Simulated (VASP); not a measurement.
# CoO (R3m) in VASP: single point with PBE+U

Aim: the single point of CoO with PBE+U.

Everything below comes from runs of VASP 6.6.1. Logs are shortened: lines on timing, memory, paths and dates and some standing lists are left out, and cuts for length are marked.

## Step 1: The cell of the first run

Symmetry: R3m, No. 160, trigonal system. Conventional cell: a = 3.271 Å, b = 3.271 Å, c = 6.659 Å, α = 90.00°, β = 90.00°, γ = 120.00°. Within 2.5 Å of Co (site symmetry 3m) lie 4 O at 1.86 to 1.92 Å. O (site symmetry 3m) has 4 Co at 1.86 to 1.92 Å within 2.5 Å.

## Step 2: Single point, PBE+U

The input, INCAR:

```
SYSTEM = CoO
PREC = Accurate
ENCUT = 520
EDIFF = 1E-6
ISMEAR = 0
SIGMA = 0.02
LREAL = .FALSE.
LASPH = .TRUE.
NELM = 150
ALGO = Normal
ISIF = 2
LWAVE = .FALSE.
LCHARG = .TRUE.
LMAXMIX = 4
LDAU = .TRUE.
LDAUTYPE = 2
LDAUL = 2 -1
LDAUU = 3.32 0
LDAUJ = 0 0
LDAUPRINT = 1
GGA = PE
LELF = .TRUE.
LVHAR = .TRUE.
NBANDS = 23
```

The input, KPOINTS:

```
Automatic mesh
0
G
  12 12 12
  0 0 0
```

The input, POSCAR:

```
CoO
1.0
    1.6352614980      0.9441186661      4.4392916864
   -1.6352614980      0.9441186661      4.4392916864
    0.0000000000     -1.8882373321      4.4392916864
Co O
2 2
Direct
    1.0071549438      1.0071549438      1.0071549438
    0.5071606367      0.5071606367      0.5071606367
    0.3678421055      0.3678421055      0.3678421055
    0.8678416641      0.8678416641      0.8678416641
```

Potentials or basis: VASP PAW PBE potentials, release 64 (Co, O).

Launch:

```sh
cat potpaw_PBE.64/Co/POTCAR potpaw_PBE.64/O/POTCAR > POTCAR
mpirun -np 1 vasp_std > vasp.out
```

OUTCAR:

```text
SYSTEM = CoO
   PREC = Accurate
   ENCUT = 520
   EDIFF = 1E-6
   ISMEAR = 0
   LREAL = .FALSE.
   LASPH = .TRUE.
   NELM = 150
   ISIF = 2
   GGA = PE

 ion  position               nearest neighbor table
   1  0.007  0.007  0.007-   4 1.86   3 1.92   3 1.92   3 1.92   2 2.91   2 2.91   2 2.91   2 2.91
                             2 2.91   2 2.91
   2  0.507  0.507  0.507-   3 1.86   4 1.92   4 1.92   4 1.92   1 2.91   1 2.91   1 2.91   1 2.91
                             1 2.91   1 2.91
   3  0.368  0.368  0.368-   2 1.86   1 1.92   1 1.92   1 1.92
   4  0.868  0.868  0.868-   1 1.86   2 1.92   2 1.92   2 1.92

  LATTYP: Found a trigonal (rhomboedric) cell.
 ALAT       =     4.8241839620
 COS(alpha) =     0.7701964690

  Lattice vectors:

 A1 = (   1.6352614980,   0.9441186661,   4.4392916864)
 A2 = (  -1.6352614980,   0.9441186661,   4.4392916864)
 A3 = (   0.0000000000,  -1.8882373321,   4.4392916864)

Analysis of symmetry for initial positions (statically):
=====================================================================
 Subroutine PRICEL returns:
 Original cell was already a primitive cell.

 Routine SETGRP: Setting up the symmetry group for a
 trigonal (rhombohedral) supercell.

 Subroutine GETGRP returns: Found  6 space group operations
 (whereof  6 operations were pure point group operations)
 out of a pool of 12 trial point group operations.

The static configuration has the point symmetry C_3v.

Analysis of symmetry for dynamics (positions and initial velocities):
=====================================================================
 Subroutine PRICEL returns:
 Original cell was already a primitive cell.

 Routine SETGRP: Setting up the symmetry group for a
 trigonal (rhombohedral) supercell.

 Subroutine GETGRP returns: Found  6 space group operations
 (whereof  6 operations were pure point group operations)
 out of a pool of 12 trial point group operations.

The dynamic configuration has the point symmetry C_3v.

 Subroutine INISYM returns: Found  6 space group operations
 (whereof  6 operations are pure point group operations),
 and found     1 'primitive' translations

----------------------------------------------------------------------------------------

                                     Primitive cell

  volume of cell :      41.1224

  direct lattice vectors                    reciprocal lattice vectors
     1.635261498  0.944118666  4.439291686     0.305761495  0.176531481  0.075087054
    -1.635261498  0.944118666  4.439291686    -0.305761495  0.176531481  0.075087054
     0.000000000 -1.888237332  4.439291686     0.000000000 -0.353062963  0.075087054

  length of vectors
     4.824183962  4.824183962  4.824183962     0.360959168  0.360959168  0.360959168

  position of ions in fractional coordinates (direct lattice)
     0.007154944  0.007154944  0.007154944
     0.507160637  0.507160637  0.507160637
     0.367842106  0.367842106  0.367842106
     0.867841664  0.867841664  0.867841664

  ion indices of the primitive-cell ions
   primitive index   ion index
                 1           1
                 2           2
                 3           3
                 4           4

----------------------------------------------------------------------------------------

 KPOINTS: Automatic mesh

Automatic generation of k-mesh.
 Grid dimensions read from file:
 generate k-points for:   12   12   12

 Generating k-lattice:

[... 95 lines left out ...]
   LRPA    =     F    only Hartree local field effects (RPA)
 non-spin polarized calculation
 Gauss-broadening in eV      SIGMA  =   0.02
  energy-cutoff  :      520.00
  volume of cell :       41.12
 maximum number of plane-waves:      1125
   NGX = 17   NGY = 17   NGZ = 17

atom =   1  type =  1  l = 2

 onsite density matrix

spin component  1

  0.7528  0.0000  0.0000  0.0685  0.0000
  0.0000  0.8974  0.0000  0.0000  0.0685
  0.0000  0.0000  0.4450 -0.0000  0.0000
  0.0685  0.0000 -0.0000  0.8974 -0.0000
  0.0000  0.0685  0.0000 -0.0000  0.7528

spin component  2

  0.7528  0.0000  0.0000  0.0685  0.0000
  0.0000  0.8974  0.0000  0.0000  0.0685
  0.0000  0.0000  0.4450 -0.0000  0.0000
  0.0685  0.0000 -0.0000  0.8974 -0.0000
  0.0000  0.0685  0.0000 -0.0000  0.7528

 occupancies and eigenvectors

  o =  0.4450  v =  0.0000  0.0000  1.0000 -0.0000 -0.0000  0.0000  0.0000  0.0000  0.0000  0.0000      0.0000  0.0000  0.0000  0.0000  0.0000  0.0000  0.0000  0.0000  0.0000  0.0000
  o =  0.4450  v =  0.0000  0.0000  0.0000  0.0000  0.0000  0.0000  0.0000  1.0000 -0.0000 -0.0000      0.0000  0.0000  0.0000  0.0000  0.0000  0.0000  0.0000  0.0000  0.0000  0.0000
  o =  0.7255  v =  0.0000  0.0000  0.0000  0.0000  0.0000 -0.9289  0.0000  0.0000  0.3703  0.0000      0.0000  0.0000  0.0000  0.0000  0.0000  0.0000  0.0000  0.0000  0.0000  0.0000
  o =  0.7255  v = -0.9289  0.0000  0.0000  0.3703  0.0000  0.0000  0.0000  0.0000  0.0000  0.0000      0.0000  0.0000  0.0000  0.0000  0.0000  0.0000  0.0000  0.0000  0.0000  0.0000
  o =  0.7255  v =  0.0000  0.3703 -0.0000  0.0000 -0.9289  0.0000  0.0000  0.0000  0.0000  0.0000      0.0000  0.0000  0.0000  0.0000  0.0000  0.0000  0.0000  0.0000  0.0000  0.0000
  o =  0.7255  v =  0.0000  0.0000  0.0000  0.0000  0.0000  0.0000  0.3703 -0.0000  0.0000 -0.9289      0.0000  0.0000  0.0000  0.0000  0.0000  0.0000  0.0000  0.0000  0.0000  0.0000
  o =  0.9247  v =  0.0000 -0.9289 -0.0000  0.0000 -0.3703  0.0000  0.0000  0.0000  0.0000  0.0000      0.0000  0.0000  0.0000  0.0000  0.0000  0.0000  0.0000  0.0000  0.0000  0.0000
  o =  0.9247  v =  0.0000  0.0000  0.0000  0.0000  0.0000  0.0000 -0.9289 -0.0000  0.0000 -0.3703      0.0000  0.0000  0.0000  0.0000  0.0000  0.0000  0.0000  0.0000  0.0000  0.0000
  o =  0.9247  v = -0.3703  0.0000 -0.0000 -0.9289 -0.0000  0.0000  0.0000  0.0000  0.0000  0.0000      0.0000  0.0000  0.0000  0.0000  0.0000  0.0000  0.0000  0.0000  0.0000  0.0000
  o =  0.9247  v =  0.0000  0.0000  0.0000  0.0000  0.0000 -0.3703  0.0000 -0.0000 -0.9289 -0.0000      0.0000  0.0000  0.0000  0.0000  0.0000  0.0000  0.0000  0.0000  0.0000  0.0000

atom =   2  type =  1  l = 2

 onsite density matrix

spin component  1

  0.7528  0.0000  0.0000  0.0685 -0.0000
  0.0000  0.8974  0.0000  0.0000  0.0685
  0.0000  0.0000  0.4451  0.0000  0.0000
  0.0685  0.0000  0.0000  0.8974 -0.0000
 -0.0000  0.0685  0.0000 -0.0000  0.7528

spin component  2

  0.7528  0.0000  0.0000  0.0685 -0.0000
  0.0000  0.8974  0.0000  0.0000  0.0685
  0.0000  0.0000  0.4451  0.0000  0.0000
  0.0685  0.0000  0.0000  0.8974 -0.0000
 -0.0000  0.0685  0.0000 -0.0000  0.7528

 occupancies and eigenvectors

  o =  0.4451  v =  0.0000  0.0000  1.0000 -0.0000 -0.0000  0.0000  0.0000  0.0000  0.0000  0.0000      0.0000  0.0000  0.0000  0.0000  0.0000  0.0000  0.0000  0.0000  0.0000  0.0000
  o =  0.4451  v =  0.0000  0.0000  0.0000  0.0000  0.0000  0.0000  0.0000  1.0000 -0.0000 -0.0000      0.0000  0.0000  0.0000  0.0000  0.0000  0.0000  0.0000  0.0000  0.0000  0.0000
  o =  0.7255  v =  0.0000  0.0000  0.0000  0.0000  0.0000 -0.9289  0.0000  0.0000  0.3702 -0.0000      0.0000  0.0000  0.0000  0.0000  0.0000  0.0000  0.0000  0.0000  0.0000  0.0000
  o =  0.7255  v = -0.9289  0.0000  0.0000  0.3702 -0.0000  0.0000  0.0000  0.0000  0.0000  0.0000      0.0000  0.0000  0.0000  0.0000  0.0000  0.0000  0.0000  0.0000  0.0000  0.0000
  o =  0.7255  v =  0.0000  0.3702 -0.0000 -0.0000 -0.9289  0.0000  0.0000  0.0000  0.0000  0.0000      0.0000  0.0000  0.0000  0.0000  0.0000  0.0000  0.0000  0.0000  0.0000  0.0000
  o =  0.7255  v =  0.0000  0.0000  0.0000  0.0000  0.0000  0.0000  0.3702 -0.0000 -0.0000 -0.9289      0.0000  0.0000  0.0000  0.0000  0.0000  0.0000  0.0000  0.0000  0.0000  0.0000
  o =  0.9247  v =  0.0000 -0.9289 -0.0000 -0.0000 -0.3702  0.0000  0.0000  0.0000  0.0000  0.0000      0.0000  0.0000  0.0000  0.0000  0.0000  0.0000  0.0000  0.0000  0.0000  0.0000
  o =  0.9247  v =  0.0000  0.0000  0.0000  0.0000  0.0000  0.0000 -0.9289 -0.0000 -0.0000 -0.3702      0.0000  0.0000  0.0000  0.0000  0.0000  0.0000  0.0000  0.0000  0.0000  0.0000
  o =  0.9247  v = -0.3702  0.0000 -0.0000 -0.9289  0.0000  0.0000  0.0000  0.0000  0.0000  0.0000      0.0000  0.0000  0.0000  0.0000  0.0000  0.0000  0.0000  0.0000  0.0000  0.0000
  o =  0.9247  v =  0.0000  0.0000  0.0000  0.0000  0.0000 -0.3702  0.0000 -0.0000 -0.9289  0.0000      0.0000  0.0000  0.0000  0.0000  0.0000  0.0000  0.0000  0.0000  0.0000  0.0000

 number of electron      30.0000005 magnetization

 Free energy of the ion-electron system (eV)
  ---------------------------------------------------
  ext. energy  EPLUGINS =         0.00000000
  ---------------------------------------------------
  free energy    TOTEN  =       -20.33772109 eV

  energy without entropy =      -20.33684660  energy(sigma->0) =      -20.33728384

 E-fermi :   7.1108     XC(G=0): -11.8378

 val. band max:        7.1092348962   @ k =   0.4167   0.4167   0.3333
 cond. band min:       7.1116499319   @ k =   0.3333   0.3333  -0.0000
 fundamental gap:      0.0024150357
 Fermi energy:         7.1108245726

 k-point     1 :       0.0000    0.0000    0.0000
  band No.  band energies     occupation
      1     -13.6095      2.00000
      2     -12.5680      2.00000
      3       0.0815      2.00000
      4       0.6418      2.00000
      5       0.6418      2.00000
      6       0.6793      2.00000
[... 613 lines left out ...]
     22      17.8963      0.00000
     23      18.8671      0.00000

 [... further k-points ...]

------------------------ aborting loop because EDIFF is reached ----------------------------------------

  FORCE on cell =-STRESS in cart. coord.  units (eV):
  Direction    XX          YY          ZZ          XY          YZ          ZX
  --------------------------------------------------------------------------------------
  -------------------------------------------------------------------------------------
  Total       -1.3457845     -1.3457845     -0.3428348      0.0000000     -0.0000000      0.0000000
  in kB      -52.4333231    -52.4333231    -13.3572415      0.0000000     -0.0000000      0.0000000
  external PRESSURE =     -39.4079626 kB  Pullay stress =       0.0000000 kB

 VOLUME and BASIS-vectors are now :
 -----------------------------------------------------------------------------
  energy-cutoff  :      520.00
  volume of cell :       41.12
      direct lattice vectors                 reciprocal lattice vectors
     1.635261498  0.944118666  4.439291686     0.305761495  0.176531481  0.075087054
    -1.635261498  0.944118666  4.439291686    -0.305761495  0.176531481  0.075087054
     0.000000000 -1.888237332  4.439291686     0.000000000 -0.353062963  0.075087054

 POSITION                                       TOTAL-FORCE (eV/Angst)
 -----------------------------------------------------------------------------------
      0.00000      0.00000      0.09529         0.000000     -0.000000     -0.018585
      0.00000      0.00000      6.75430         0.000000     -0.000000     -0.019115
      0.00000      0.00000      4.89888         0.000000      0.000000      0.019036
      0.00000      0.00000     11.55781         0.000000      0.000000      0.018664
 -----------------------------------------------------------------------------------
    total drift:                               -0.000000      0.000000      0.000068

  FREE ENERGIE OF THE ION-ELECTRON SYSTEM (eV)
  ---------------------------------------------------
  free  energy   TOTEN  =       -20.3377210912 eV

  energy  without entropy=      -20.3368465963  energy(sigma->0) =      -20.33728384
```

Wall time 9.1 min (1 thread of Intel Xeon 8259CL, shared host); peak memory 0.31 GiB.

Results:

```yaml
Free_energy: -20.3377 eV
Pressure: -3.9 GPa
Largest_force: 0.019 eV/Å
Band_gap_on_the_k_mesh: zero (bands 15 and 16 overlap by 1.80 eV)
```

Forces in eV/Å, atoms in the order of the input:
```
Co   0.000  0.000 -0.019
Co   0.000  0.000 -0.019
O    0.000  0.000  0.019
O    0.000  0.000  0.019
```

Eigenvalues of the final occupation matrices:
| site | spin | trace | eigenvalues |
| --- | --- | --- | --- |
| site 1 d | 1 | 3.75 | 0.45 0.73 0.73 0.92 0.92 |
| site 1 d | 2 | 3.75 | 0.45 0.73 0.73 0.92 0.92 |
| site 2 d | 1 | 3.75 | 0.45 0.73 0.73 0.92 0.92 |
| site 2 d | 2 | 3.75 | 0.45 0.73 0.73 0.92 0.92 |

Caveat: the cell stands under tension; the run has no spin polarisation; U without spin polarisation on a metal has little footing.
